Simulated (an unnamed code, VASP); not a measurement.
One calculation of AlNi, two programs

Contents of INCAR:

```
ALGO = Fast
EDIFF = 1E-6
ENCUT = 520
GGA = PS
ISIF = 2
ISMEAR = 0
LASPH = True
LCHARG = False
LREAL = False
LWAVE = False
NBANDS = 14
NELM = 100
PREC = Accurate
SIGMA = 0.15
```

File KPOINTS:

```
k-points
0
Gamma
  16 16 16
```

POSCAR

```
AlNi
1.0
    2.0885383387     -2.0884828388      0.0000000000
    2.0885383387      2.0884828388      0.0000000000
    0.0000000000      0.0000000000      2.7924000000
Al Ni
1 1
Direct
    0.0000000000      0.0000000000      0.0000000000
    0.5000000000      0.5000000000      0.5000000000
```

Input for the unnamed code:

```yaml
crystal:
  lattice:
    - [2.0885383387, -2.0884828388, 0.0]
    - [2.0885383387, 2.0884828388, 0.0]
    - [0.0, 0.0, 2.7924]
  atoms:
    - { symbol: Al, position: [0.0, 0.0, 0.0] }
    - { symbol: Ni, position: [0.5, 0.5, 0.5] }
basis:
  ecutwfc: 520.0
kpoints:
  mp_grid: { grid: [16, 16, 16] }
hamiltonian:
  xc: pbesol
  pseudopotentials: { kind: paw, paw: { folder: soft_1 } }
scf:
  occupations: { method: gaussian, width: 0.15 }
output:
  forces: true
  stress: true
  eigenvalues: true
```

Alike in both runs: task single point; functional PBEsol; k mesh 16 × 16 × 16; occupations gaussian, width 0.15 eV; no spin polarisation.

|  | VASP | unnamed code |
| --- | --- | --- |
| version | VASP 6.6.1 | unnamed code |
| potentials or method | VASP PAW PBE potentials, release 64 (Al, Ni) | scalar-relativistic, plane waves, PAW |
| plane-wave cutoff (eV) | 520 | 520 |
| valence electrons in the cell | 13 | 21 |

```csv
,VASP,unnamed code,unnamed code less VASP
gap on the k mesh at the Fermi level (eV),none,none,-
pressure (GPa),-5.7,-5.9,-0.25
"traceless stress, the component that is largest in VASP (GPa)",3.22,3.13,-0.081
```

VASP's potentials were made for PBE, not for PBEsol, and the unnamed code warns of the same on its side. A gap of «none» marks a metal or a gap that the smearing closes. With one functional, cell and mesh, what is left measures potentials, basis and numerics. VASP's potentials hold 13 valence electrons a cell and the unnamed code's 21, so a difference there can come from the potentials and not from the codes. The unnamed code's warnings: near symmetry operations not taken.

Time and hardware:

|  | unnamed code | VASP |
| --- | --- | --- |
| wall time | 16 s | not given |
| run on | 2 threads | 1 core |
| processor | Arm Neoverse N1 | Intel Xeon 6975P-C (Granite Rapids) |
| launch command | `dft run input.yaml --threads 2 --pin off --max-ram 4096MiB --backend cpu --events-out ev --progress --plain --runs-dir out` | `mpirun -np 1 vasp_std > vasp.out` |

Each run was timed once on a host shared with other jobs, which can slow it. A time includes anything else that the run computed. The unnamed code was a development build. These times show the scale of the cost.
